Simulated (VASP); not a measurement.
# Au (P6_3/mmc) in VASP: single point with PBEsol

Aim: the single point of Au with PBEsol.

All numbers are computed with VASP 6.6.1; they aren't measurements. Logs are shortened: lines on timing, memory, paths and dates and some standing lists are left out, and cuts for length are marked.

## Step 1: The cell of the first run

Symmetry: P6_3/mmc, No. 194, hexagonal system. Conventional cell: a = 2.866 Å, b = 2.866 Å, c = 4.789 Å, α = 90.00°, β = 90.00°, γ = 120.00°. Au (site symmetry -6m2) has 12 Au at 2.87 to 2.91 Å within 3.8 Å.

This isn't the form of Au at room conditions, which is fcc.

## Step 2: Single point, PBEsol

File INCAR:

```
SYSTEM = Au
PREC = Accurate ; ENCUT = 520
EDIFF = 1E-6 ; ISMEAR = 0
SIGMA = 0.1 ; LREAL = .False.
LASPH = .True. ; NELM = 80
ALGO = Fast ; ISIF = 2
LWAVE = .False. ; LCHARG = .False.
GGA = PS ; NBANDS = 42
```

File KPOINTS:

```
Automatic mesh
0
Gamma
  8 12 12
  0 0 0
```

File POSCAR:

```
Au
1.0
    0.0000000000      0.0000000000     -4.7887772110
   -4.2985888902     -2.4817914530      0.0000000000
   -0.0000000001      4.9635829058      0.0000000000
Au
6
Direct
    0.7500000000      0.6666666667      0.6666666667
    0.7500000000      1.0000000000      0.3333333333
    0.7500000000      0.3333333333      0.0000000000
    0.2500000000      0.3333333333      0.3333333333
    0.2500000000      0.6666666667      1.0000000000
    0.2500000000      1.0000000000      0.6666666667
```

Potentials or basis: VASP PAW PBE potentials, release 64 (Au).

Started as:

```console
$ cat potpaw_PBE.64/Au/POTCAR > POTCAR
$ mpirun -np 1 vasp_std > vasp.out
```

OUTCAR:

```text
SYSTEM = Au
   PREC = Accurate
   ENCUT = 520
   EDIFF = 1E-6
   ISMEAR = 0
   LREAL = .False.
   LASPH = .True.
   NELM = 80
   ISIF = 2
   GGA = PS

 ion  position               nearest neighbor table
   1  0.750  0.667  0.667-   2 2.87   3 2.87   3 2.87   2 2.87   3 2.87   2 2.87   5 2.91   5 2.91
                             6 2.91   6 2.91   4 2.91   4 2.91
   2  0.750  0.000  0.333-   1 2.87   3 2.87   3 2.87   1 2.87   1 2.87   3 2.87   5 2.91   5 2.91
                             4 2.91   4 2.91   6 2.91   6 2.91
   3  0.750  0.333  0.000-   2 2.87   1 2.87   2 2.87   1 2.87   1 2.87   2 2.87   4 2.91   4 2.91
                             6 2.91   6 2.91   5 2.91   5 2.91
   4  0.250  0.333  0.333-   6 2.87   5 2.87   5 2.87   6 2.87   5 2.87   6 2.87   3 2.91   3 2.91
                             2 2.91   2 2.91   1 2.91   1 2.91
   5  0.250  0.667  0.000-   6 2.87   4 2.87   6 2.87   4 2.87   4 2.87   6 2.87   1 2.91   1 2.91
                             2 2.91   2 2.91   3 2.91   3 2.91
   6  0.250  0.000  0.667-   4 2.87   5 2.87   5 2.87   4 2.87   5 2.87   4 2.87   3 2.91   3 2.91
                             1 2.91   1 2.91   2 2.91   2 2.91
[... 7 lines left out ...]
 A1 = (  -4.2985888902,  -2.4817914530,   0.0000000000)
 A2 = (  -0.0000000001,   4.9635829058,   0.0000000000)
 A3 = (   0.0000000000,   0.0000000000,  -4.7887772110)

Analysis of symmetry for initial positions (statically):
=====================================================================
 Subroutine PRICEL returns following result:

  LATTYP: Found a hexagonal cell.
 ALAT       =     2.8657259265
 C/A-ratio  =     1.6710520593

  Lattice vectors:

 A1 = (   2.8657259265,   0.0000000006,   0.0000000000)
 A2 = (  -1.4328629632,  -2.4817914532,   0.0000000000)
 A3 = (   0.0000000000,   0.0000000000,  -4.7887772110)

   3 primitive cells build up your supercell.

 Routine SETGRP: Setting up the symmetry group for a
 hexagonal supercell.

 Subroutine GETGRP returns: Found 24 space group operations
 (whereof 12 operations were pure point group operations)
 out of a pool of 24 trial point group operations.

The static configuration has the point symmetry D_3d.
 The point group associated with its full space group is D_6h.

Analysis of symmetry for dynamics (positions and initial velocities):
=====================================================================
 Subroutine PRICEL returns following result:

  LATTYP: Found a hexagonal cell.
 ALAT       =     2.8657259265
 C/A-ratio  =     1.6710520593

  Lattice vectors:

 A1 = (   2.8657259265,   0.0000000006,   0.0000000000)
 A2 = (  -1.4328629632,  -2.4817914532,   0.0000000000)
[... 118 lines left out ...]
   ISIF   =      2    stress and relaxation
   ISYM   =      2    0-nonsym 1-usesym 2-fastsym
   POTIM  = 0.5000    time-step for ionic-motion
   TEBEG  =    0.0;   TEEND  =   0.0 temperature during run
   PSTRESS=    0.0 pullay stress
   NELECT =      66.0000    total number of electrons
   NUPDOWN=      -1.0000    fix difference up-down
   EMIN   =  10.00;   EMAX   =-10.00  energy-range for DOS
   EFERMI =   0.00;   METHOD = LEGACY
   ISMEAR =     0;   SIGMA  =   0.10  broadening in eV -4-tet -1-fermi 0-gaus
   EFERMI_NEDOS =   21; number of points for ismear=-14 and -15
   IALGO  =     68    algorithm
   IMIX   =      4    mixing-type and parameters
     AMIX     =   0.40;   BMIX     =  1.00
     AMIX_MAG =   1.60;   BMIX_MAG =  1.00
  volume/ion in A,a.u.               =      17.03       114.92
  Fermi-wavevector in a.u.,A,eV,Ry     =   1.415166  2.674277 27.248336  2.002696
  Thomas-Fermi vector in A             =   2.536633
   LORBIT       =      0    0 simple, 1 ext, 2 COOP (PROOUT), +10 PAW based schemes
   GGA     = PS    functional components
   LHFCALC =     F    Hartree Fock is set to
   AEXX    =    0.0000 exact exchange contribution
   IVDW    =     0    specifies the selected vdW correction
   LEPSILON=     F    determine dielectric tensor
   LRPA    =     F    only Hartree local field effects (RPA)
 non-spin polarized calculation
 RMM-DIIS sequential band-by-band and
 Gauss-broadening in eV      SIGMA  =   0.10
  energy-cutoff  :      520.00
  volume of cell :      102.18
 maximum number of plane-waves:      2778
 NGX is ok and might be reduce to    36

 number of electron      66.0000010 magnetization

 Free energy of the ion-electron system (eV)
  ---------------------------------------------------
  ext. energy  EPLUGINS =         0.00000000
  ---------------------------------------------------
  free energy    TOTEN  =       -23.50838406 eV

  energy without entropy =      -23.49870832  energy(sigma->0) =      -23.50354619

 E-fermi :   9.2505     XC(G=0): -12.8886

 val. band max:        9.2403291787   @ k =   0.2500   0.4167   0.0000
 cond. band min:       9.2607125858   @ k =   0.0000   0.3333   0.0833
 fundamental gap:      0.0203834070
 Fermi energy:         9.2505110224

 k-point     1 :       0.0000    0.0000    0.0000
  band No.  band energies     occupation
      1      -0.6396      2.00000
      2       1.8746      2.00000
      3       3.0751      2.00000
      4       3.0751      2.00000
      5       3.6200      2.00000
      6       3.6200      2.00000
[... 1069 lines left out ...]
     41      18.0894      0.00000
     42      19.6716      0.00000

 [... further k-points ...]

------------------------ aborting loop because EDIFF is reached ----------------------------------------

  FORCE on cell =-STRESS in cart. coord.  units (eV):
  Direction    XX          YY          ZZ          XY          YZ          ZX
  --------------------------------------------------------------------------------------
  -------------------------------------------------------------------------------------
  Total       -0.1915339     -0.1915339     -0.1442739     -0.0000000      0.0000000      0.0000000
  in kB       -3.0033816     -3.0033816     -2.2623116     -0.0000000      0.0000000      0.0000000
  external PRESSURE =      -2.7563583 kB  Pullay stress =       0.0000000 kB

 VOLUME and BASIS-vectors are now :
 -----------------------------------------------------------------------------
  energy-cutoff  :      520.00
  volume of cell :      102.18
      direct lattice vectors                 reciprocal lattice vectors
     0.000000000  0.000000000 -4.788777211     0.000000000  0.000000000 -0.208821575
    -4.298588890 -2.481791453  0.000000000    -0.232634482 -0.000000000  0.000000000
    -0.000000000  4.963582906  0.000000000    -0.116317241  0.201467371  0.000000000

 POSITION                                       TOTAL-FORCE (eV/Angst)
 -----------------------------------------------------------------------------------
     -2.86573      1.65453     -3.59158        -0.000000     -0.000000     -0.000000
     -0.00000      1.65453     -3.59158        -0.000000     -0.000000     -0.000000
     -1.43286     -0.82726     -3.59158         0.000000     -0.000000      0.000000
     -1.43286      0.82726     -1.19719         0.000000     -0.000000      0.000000
     -2.86573     -1.65453     -1.19719         0.000000      0.000000     -0.000000
     -0.00000      3.30906     -1.19719         0.000000      0.000000      0.000000
 -----------------------------------------------------------------------------------
    total drift:                                0.000000      0.000000     -0.000000

  FREE ENERGIE OF THE ION-ELECTRON SYSTEM (eV)
  ---------------------------------------------------
  free  energy   TOTEN  =       -23.5083840631 eV

  energy  without entropy=      -23.4987083200  energy(sigma->0) =      -23.50354619
```

stdout:

```text
POSCAR found type information on POSCAR Au
 POSCAR found :  1 types and       6 ions
 scaLAPACK will be used
 -----------------------------------------------------------------------------
|                                                                             |
|                                                                             |
|     You enforced a specific xc type in the INCAR file but a different       |
|     I HOPE YOU KNOW WHAT YOU ARE DOING!                                     |
|                                                                             |
 -----------------------------------------------------------------------------

 LDA part: xc-table for (Slater+PW92), standard interpolation
 POSCAR, INCAR and KPOINTS ok, starting setup
 FFT: planning ... GRIDC
 FFT: planning ... GRID_SOFT
 FFT: planning ... GRID
 WAVECAR not read
 entering main loop
```

Run time: 5 min. Hardware: 1 thread of Intel Xeon Platinum 8124M at 3.00GHz (Skylake/Cascade Lake), shared host; peak memory 0.42 GiB.

Results:

```
Free energy            : -23.5084 eV
Pressure               : -0.3 GPa
Band gap on the k mesh : zero (bands 33 and 34 overlap by 5.98 eV)
```

Caveat: the PAW data sets were made with another functional, which shifts forces and pressure a little; spin-orbit coupling is left out, which moves the levels of the heavy elements.

The gap in the log of VASP goes by the Fermi energy; the results here count the filled bands.